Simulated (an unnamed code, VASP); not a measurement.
**Two plane-wave programs on WC**

```
W C
1.0
     0.00000    2.22700    2.11837
     2.22700    0.00000    2.11837
     2.22700    2.22700    0.00000
W C
1 1
Direct
  0.00000 0.00000 0.00000
  0.50000 0.50000 0.50000
```

Change from the starting cell: strain +0.025 along x and y, -0.025 along z, atoms carried along.

Alike in both runs: task single point; functional PBEsol; k mesh 24 × 24 × 24; occupations gaussian, width 0.15 eV; no spin polarisation.

```csv
,VASP,unnamed code
version,VASP 6.6.1,unnamed code
potentials or method,"VASP PAW PBE potentials, release 64 (W_sv, C)","scalar-relativistic, plane waves, PAW"
plane-wave cutoff (eV),520,420
valence electrons in the cell,18,18
```

|  | VASP | unnamed code | unnamed code less VASP |
| --- | --- | --- | --- |
| gap on the k mesh at the Fermi level (eV) | none | none | - |
| pressure (GPa) | -5.9 | -6.9 | -1.01 |
| traceless stress, the component that is largest in VASP (GPa) | 20.49 | 20.37 | -0.124 |

VASP's potentials were made for PBE, not for PBEsol. A gap of «none» marks a metal or a gap that the smearing closes.

Spin-orbit coupling is off throughout.

Run times:

- unnamed code: 8.6 s of wall time on 2 threads of an Arm Neoverse V2, started by `dft run input.yaml --threads 2 --pin off --max-ram 5120MiB --backend cpu --events-out ev --progress --plain --runs-dir out`.

Each run was timed once on a shared host, so it is rough. A run may also have computed things that aren't shown. The unnamed code was a development build.
